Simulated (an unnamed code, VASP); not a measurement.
## Li2S: VASP beside the unnamed code

The input INCAR:

```
SYSTEM = Li2S
PREC = Accurate ; ENCUT = 750
EDIFF = 1E-6 ; ISMEAR = 0
SIGMA = 0.01 ; LREAL = .FALSE.
LASPH = .TRUE. ; NELM = 120
ALGO = Normal ; ISIF = 2
LWAVE = .FALSE. ; LCHARG = .FALSE.
GGA = PS ; NBANDS = 13
GGA_COMPAT = .FALSE.
```

File KPOINTS:

```
Automatic mesh
0
G
  8 8 8
  0 0 0
```

POSCAR

```
Li2S
1.0
    0.0000000000      2.8274408681      2.8274408681
    2.8274408681      0.0000000000      2.8274408681
    2.8274408681      2.8274408681      0.0000000000
Li S
2 1
Direct
    0.7500000000      0.7500000000      0.7500000000
    0.2500000000      0.2500000000      0.2500000000
    0.0000000000      0.0000000000      0.0000000000
```

Input for the unnamed code:

```yaml
crystal:
  lattice:
    - [0.0, 2.8274408709, 2.8274408709]
    - [2.8274408709, 0.0, 2.8274408709]
    - [2.8274408709, 2.8274408709, 0.0]
  atoms:
    - { symbol: Li, position: [0.75, 0.75, 0.75] }
    - { symbol: Li, position: [0.25, 0.25, 0.25] }
    - { symbol: S, position: [0.0, 0.0, 0.0] }
basis:
  ecutwfc: 420
  xc_grid: 2
kpoints:
  mp_grid: { grid: [8, 8, 8] }
  band_path: { path: [VBM, CBM], npoints: 2 }
hamiltonian:
  xc: pbesol
scf:
  occupations: { method: gaussian, width: 0.01 }
output:
  forces: true
  stress: true
  eigenvalues: true
```

Alike in both runs: task single point; functional PBEsol; k mesh 8 × 8 × 8; occupations gaussian, width 0.01 eV; no spin polarisation.

|  | VASP | unnamed code |
| --- | --- | --- |
| version | VASP 6.6.1 | unnamed code |
| potentials or method | VASP PAW PBE potentials, release 64 (Li_sv, S) | scalar-relativistic, plane waves, PAW |
| plane-wave cutoff (eV) | 750 | 420 |
| valence electrons in the cell | 12 | 12 |

The unnamed code gave:

```
gap on the k mesh at the Fermi level (eV) : 3.20
least direct gap on the mesh (eV)         : 4.21
pressure (GPa)                            : 0.0
```

Task: What did VASP give for the same quantities?

Result: gap on the k mesh at the Fermi level (eV): 3.20; least direct gap on the mesh (eV): 4.22; pressure (GPa): 0.0.

VASP's potentials were made for PBE, not for PBEsol. With one functional, cell and mesh, what is left measures potentials, basis and numerics.

Cost of the runs:

- unnamed code: 0.66 s of wall time on 4 threads of an Intel Xeon 6975P-C (Granite Rapids), started by `dft run input.yaml --threads 4 --pin off --max-ram 6144MiB --backend cpu --events-out ev --progress --plain --runs-dir out`.

Each run was timed once on a shared host, so it is rough. A run may also have computed things that aren't shown. The unnamed code was a development build. These times show the scale of the cost.
